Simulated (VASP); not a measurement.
Crystal: TbSe.

```xyz
2
Lattice="0.0000 2.8705 2.8705 2.8705 0.0000 2.8705 2.8705 2.8705 0.0000" Properties=species:S:1:pos:R:3 pbc="T T T"
Tb    2.8705    2.8705    2.8705
Se    0.0000    0.0000    0.0000
```

Base run:

* Program: VASP 6.6.1
* Functional: PBEsol
* Potentials or basis: VASP PAW PBE potentials, release 64 (Tb, Se)
* Cutoff: 600 eV
* k mesh: 6 × 6 × 6
* Occupations: gaussian, width 0.05 eV
* Spin: collinear spin, ferromagnetic start
* Starting moments: [2.72, -0.03] μB
* Hubbard terms: Tb f U = 7.0 eV, J = 0.7 eV

Its results: pressure -1.3 GPa.

Problem. The run is repeated on the same cell with these changes: spin from collinear spin, ferromagnetic start to no spin polarisation; further incar settings from ALGO = Normal; EDIFF = 1e-06; NBANDS = 24 to ALGO = Normal; EDIFF = 1e-06; NBANDS = 20. What comes out?

Solution. Pressure 1.1 GPa.

Caveats: the PAW data sets were made with another functional, which shifts forces and pressure a little; the magnetic or orbital state may not be the lowest (at least some runs); an odd number of electrons without spin polarisation forces a metal (at least some runs); a magnetic or distorted state may lie lower (at least some runs); U without spin polarisation on a metal has little footing (at least some runs).

Timing: of two timed runs behind this (PBEsol+U single point; inputs of 2 atoms), the shorter took 52 s of wall time and the longer 92 s, on one MPI rank of Intel Xeon (Emerald Rapids) or Intel Xeon 8481C. Launch command: `mpirun -np 1 vasp_std > vasp.out`. The hosts were shared, so the times are rough.
